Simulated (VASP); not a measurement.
Wanted: the native input for a VASP 6.6.1 run.

- Task: electric field gradients
- Functional: LDA
- Potentials or basis: VASP PAW LDA potentials, release 64 (Sc_sv, Cu)
- Cutoff: 520 eV
- k mesh: 11 × 11 × 11
- Occupations: fermi-dirac, width 0.05 eV
- Spin: no spin polarisation
- Dipole correction: no
- Further INCAR settings: ALGO = Normal; EDIFF = 1e-08; NBANDS = 18

The structure of ScCu lies in POSCAR:

```
ScCu
1.0
    3.2885600000      0.0000000000      0.0000000000
    0.0000000000      3.2885600000      0.0000000000
    0.0000000000      0.0000000000      3.2560000000
Sc Cu
1 1
Direct
    0.5000000000      0.5000000000      0.5000000000
    0.0000000000      0.0000000000      0.0000000000
```

This cell differs from its parent crystal: equal xx and yy strain of +1 %.

The input as run:

INCAR

```
PREC     = Accurate       # precision mode
ENCUT    = 520            # plane-wave cutoff, eV
EDIFF    = 1E-8           # SCF threshold, eV
ISMEAR   = -1             # smearing method
SIGMA    = 0.05           # smearing width, eV
LREAL    = F              # projectors in reciprocal space
LASPH    = T              # aspherical terms in the spheres
NELM     = 100            # most SCF steps
ALGO     = Normal         # electronic algorithm
ISIF     = 2              # what is computed and relaxed
LWAVE    = F              # write WAVECAR
LCHARG   = F              # write CHGCAR
LEFG     = T            
NBANDS   = 18             # bands
```

KPOINTS

```
Automatic mesh
0
Gamma
  11 11 11
```

Potentials or basis: VASP PAW LDA potentials, release 64 (Sc_sv, Cu).

Launch:

```sh
$ cat potpaw_LDA.64/Sc_sv/POTCAR potpaw_LDA.64/Cu/POTCAR > POTCAR
$ mpirun -np 1 vasp_std > vasp.out
```

Results of the run:

| Property | Result |
| --- | --- |
| Pressure | -8.6 GPa |
| Band gap on the k mesh | zero (bands 11 and 12 overlap by 1.75 eV) |
| Largest electric field gradient by atom | Sc +1.3; Cu +0.6 V/Å² |

Caveat: the cell differs from its parent crystal (equal xx and yy strain of +1 %); the cell stands under tension; without QUAD_EFG the Cq values of the log hold for a quadrupole moment of 1 mb, not for the nuclei.

Run time: 99 s on 1 thread of Oxide Virtual Turin-like Processor (shared host), peak memory 0.16 GiB.
